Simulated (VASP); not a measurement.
**Ni: single point with PBE**

Crystal: Ni.

```
CELL_PARAMETERS angstrom
2.35714 0.00000 0.00000
0.00000 2.35714 0.00000
0.00000 0.00000 2.35714
ATOMIC_POSITIONS crystal
Ni 0.00000 0.00000 0.00000
```

This cell differs from its parent crystal: volume scaled by 1.04.

| Quantity | Value |
| --- | --- |
| Program | VASP 6.6.1 |
| Task | single point |
| Functional | PBE |
| Potentials or basis | VASP PAW PBE potentials, release 64 (Ni) |
| Cutoff | 600 eV |
| k mesh | 15 × 15 × 15 |
| Occupations | fermi-dirac, width 0.1 eV |
| Spin | no spin polarisation |

```yaml
Pressure: -5.3 GPa
Band_gap_on_the_k_mesh: zero (band 5 reaches 7.61 eV, above the bottom of band 6 at 6.52 eV)
```

Levels at points of the mesh, in eV from the Fermi level:
```csv
k point,band 3,band 4,band 5,band 6,band 7,band 8
"(0.00, 0.00, 0.00)",-3.10,0.04,0.04,0.04,19.07,19.07
```

It took 12 s on 1 thread of Intel(R) Xeon(R) Platinum 8259CL CPU @ 2.50GHz (Skylake/Cascade Lake), with other jobs on the host, peak memory 0.13 GiB.

Caveat: the run has no spin polarisation. Spin polarisation is off, so any magnetic state and its effect on volume and gap are missing.
